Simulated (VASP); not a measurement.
# BAs in VASP: single point with PBE

Aim: the single point of BAs with PBE.

All numbers are computed with VASP 6.6.1; they aren't measurements. Logs are shortened: lines on timing, memory, paths and dates and some standing lists are left out, and cuts for length are marked.

## 1. The cell of the first run

The cell holds a slab with vacuum, 2 atoms: a = 3.345 Å, b = 3.345 Å, c = 21.320 Å, α = 90.00°, β = 90.00°, γ = 120.00°.

## 2. Single point, PBE, non-collinear spin, zero start, spin-orbit coupling

Input file INCAR:

```
PREC = Accurate ; ENCUT = 420
EDIFF = 1E-6 ; ISMEAR = 0
SIGMA = 0.04 ; LREAL = F
LASPH = T ; NELM = 200
ALGO = Normal ; ISIF = 2
LWAVE = F ; LCHARG = F
MAGMOM = 0 0 0 0 0 0 ; LORBIT = 11
LSORBIT = T ; GGA_COMPAT = F
LORBMOM = T ; LDIPOL = T
IDIPOL = 3 ; DIPOL = 0.5 0.5 0.647
GGA = PE ; NBANDS = 20
NELMDL = -8
```

Input file KPOINTS:

```
Automatic mesh
0
Gamma
  12 12 1
```

Input file POSCAR:

```
BAs
1.0
    3.3449295394      0.0000000000      0.0000000000
   -1.6724647697      2.8967939550      0.0000000000
    0.0000000000      0.0000000000     21.3200000000
B As
1 1
Direct
    0.3333333333      0.6666666667      0.6485719938
    0.0000000000      0.0000000000      0.6454860882
```

Potentials or basis: VASP PAW PBE potentials, release 64 (B, As).

On the command line:

```bash
cat potpaw_PBE.64/B/POTCAR potpaw_PBE.64/As/POTCAR > POTCAR
mpirun -np 1 vasp_ncl > vasp.out
```

OUTCAR:

```text
PREC = Accurate
   ENCUT = 420
   EDIFF = 1E-6
   ISMEAR = 0
   LREAL = F
   LASPH = T
   NELM = 200
   ISIF = 2
   LORBIT = 11
   LSORBIT = T
   GGA = PE
   NELMDL = -8

 ion  position               nearest neighbor table
   1  0.333  0.667  0.649-   2 1.93   2 1.93   2 1.93
   2  0.000  0.000  0.645-   1 1.93   1 1.93   1 1.93

  LATTYP: Found a hexagonal cell.
 ALAT       =     3.3449295394
 C/A-ratio  =     6.3738263389

  Lattice vectors:

 A1 = (   3.3449295394,   0.0000000000,   0.0000000000)
 A2 = (  -1.6724647697,   2.8967939550,   0.0000000000)
 A3 = (   0.0000000000,   0.0000000000,  21.3200000000)

Analysis of symmetry for initial positions (statically):
=====================================================================
 Subroutine PRICEL returns:
 Original cell was already a primitive cell.

 Routine SETGRP: Setting up the symmetry group for a
 hexagonal supercell.

 Subroutine GETGRP returns: Found  6 space group operations
 (whereof  6 operations were pure point group operations)
 out of a pool of 24 trial point group operations.

The static configuration has the point symmetry C_3v.

Analysis of symmetry for dynamics (positions and initial velocities):
=====================================================================
 Subroutine PRICEL returns:
 Original cell was already a primitive cell.

 Routine SETGRP: Setting up the symmetry group for a
 hexagonal supercell.

 Subroutine GETGRP returns: Found  6 space group operations
 (whereof  6 operations were pure point group operations)
 out of a pool of 24 trial point group operations.

The dynamic configuration has the point symmetry C_3v.

Analysis of structural, dynamic, and magnetic symmetry:
=====================================================================
 Subroutine PRICEL returns:
 Original cell was already a primitive cell.

 Routine SETGRP: Setting up the symmetry group for a
 hexagonal supercell.

 Subroutine GETGRP returns: Found  6 space group operations
 (whereof  6 operations were pure point group operations)
 out of a pool of 24 trial point group operations.

The overall configuration has the point symmetry C_3v.

 Subroutine INISYM returns: Found  6 space group operations
 (whereof  6 operations are pure point group operations),
 and found     1 'primitive' translations

----------------------------------------------------------------------------------------

[... 732 lines left out ...]
    total drift:                               -0.000000      0.000000     -0.000011

  FREE ENERGIE OF THE ION-ELECTRON SYSTEM (eV)
  ---------------------------------------------------
  free  energy   TOTEN  =       -10.6326035975 eV

  energy  without entropy=      -10.6326035975  energy(sigma->0) =      -10.63260360

 vacuum level on the upper side and lower side of the slab         1.292         1.235

 orbital moment (x)

 # of ion     p       d       tot
 ----------------------------------------
  1         0.000   0.000   0.000
  2         0.000  -0.000  -0.000
 ----------------------------------------
            0.000  -0.000  -0.000

 orbital moment (y)

 # of ion     p       d       tot
 ----------------------------------------
  1         0.000   0.000   0.000
  2         0.000  -0.000  -0.000
 ----------------------------------------
            0.000  -0.000   0.000

 orbital moment (z)

 # of ion     p       d       tot
 ----------------------------------------
  1         0.000   0.000   0.000
  2         0.000   0.000   0.000
 ----------------------------------------
            0.000   0.000   0.000

 Spin-Orbit-Coupling matrix elements

 Ion:    1  E_soc:     -0.0000275
 l=   1
     0.0000000    -0.0000061    -0.0000016
    -0.0000061     0.0000000    -0.0000061
    -0.0000016    -0.0000061     0.0000000
 l=   2
     0.0000000     0.0000000     0.0000000     0.0000000     0.0000000
     0.0000000     0.0000000     0.0000000     0.0000000     0.0000000
     0.0000000     0.0000000     0.0000000     0.0000000     0.0000000
     0.0000000     0.0000000     0.0000000     0.0000000     0.0000000
     0.0000000     0.0000000     0.0000000     0.0000000     0.0000000
 l=   3
     0.0000000     0.0000000     0.0000000     0.0000000     0.0000000     0.0000000     0.0000000
     0.0000000     0.0000000     0.0000000     0.0000000     0.0000000     0.0000000     0.0000000
     0.0000000     0.0000000     0.0000000     0.0000000     0.0000000     0.0000000     0.0000000
     0.0000000     0.0000000     0.0000000     0.0000000     0.0000000     0.0000000     0.0000000
     0.0000000     0.0000000     0.0000000     0.0000000     0.0000000     0.0000000     0.0000000
     0.0000000     0.0000000     0.0000000     0.0000000     0.0000000     0.0000000     0.0000000
     0.0000000     0.0000000     0.0000000     0.0000000     0.0000000     0.0000000     0.0000000

 Ion:    2  E_soc:     -0.0215471
 l=   1
     0.0000000    -0.0036886    -0.0033231
    -0.0036886     0.0000000    -0.0036886
    -0.0033231    -0.0036886     0.0000000
 l=   2
     0.0000000    -0.0000062     0.0000000    -0.0000062    -0.0000386
    -0.0000062     0.0000000    -0.0000042    -0.0000013    -0.0000062
     0.0000000    -0.0000042     0.0000000    -0.0000042     0.0000000
    -0.0000062    -0.0000013    -0.0000042     0.0000000    -0.0000062
    -0.0000386    -0.0000062     0.0000000    -0.0000062     0.0000000
 l=   3
     0.0000000     0.0000000     0.0000000     0.0000000     0.0000000     0.0000000     0.0000000
     0.0000000     0.0000000     0.0000000     0.0000000     0.0000000     0.0000000     0.0000000
     0.0000000     0.0000000     0.0000000     0.0000000     0.0000000     0.0000000     0.0000000
     0.0000000     0.0000000     0.0000000     0.0000000     0.0000000     0.0000000     0.0000000
     0.0000000     0.0000000     0.0000000     0.0000000     0.0000000     0.0000000     0.0000000
     0.0000000     0.0000000     0.0000000     0.0000000     0.0000000     0.0000000     0.0000000
     0.0000000     0.0000000     0.0000000     0.0000000     0.0000000     0.0000000     0.0000000

 total charge

# of ion       s       p       d       tot
------------------------------------------
    1        0.689   1.189   0.000   1.877
    2        1.168   1.735   0.076   2.979
--------------------------------------------------
tot          1.857   2.924   0.076   4.856

 magnetization (x)

# of ion       s       p       d       tot
------------------------------------------
    1        0.000   0.000   0.000   0.000
    2        0.000  -0.000  -0.000  -0.000
--------------------------------------------------
tot          0.000  -0.000  -0.000   0.000

 magnetization (y)

# of ion       s       p       d       tot
------------------------------------------
    1        0.000   0.000   0.000   0.000
    2        0.000   0.000  -0.000  -0.000
--------------------------------------------------
tot          0.000   0.000  -0.000  -0.000

 magnetization (z)

# of ion       s       p       d       tot
------------------------------------------
    1       -0.000   0.000   0.000  -0.000
    2        0.000  -0.000  -0.000  -0.000
--------------------------------------------------
tot         -0.000  -0.000  -0.000  -0.000
```

stdout:

```text
POSCAR found type information on POSCAR B As
 POSCAR found :  2 types and       2 ions
 scaLAPACK will be used
 LDA part: xc-table for (Slater+PW92), standard interpolation
 POSCAR, INCAR and KPOINTS ok, starting setup
 FFT: planning ... GRIDC
 FFT: planning ... GRID_SOFT
 FFT: planning ... GRID
 WAVECAR not read
 entering main loop
```

Wall time 8.5 min (1 thread of Intel Xeon 8259CL, shared host); peak memory 0.68 GiB.

What came out:

| Property | Result |
| --- | --- |
| Free energy | -10.6326 eV |
| Largest force | 0.067 eV/Å |
| Net moment | 0.00 μB per cell |
| Valence electrons inside the program's atomic spheres | B 1.88; As 2.98 |

Forces in eV/Å, atoms in the order of the input:
```
B    0.000  0.000 -0.067
As   0.000  0.000  0.067
```

Moments on the atoms (μB; x, y, z):
```
B   0.00 0.00 0.00
As  0.00 0.00 0.00
```
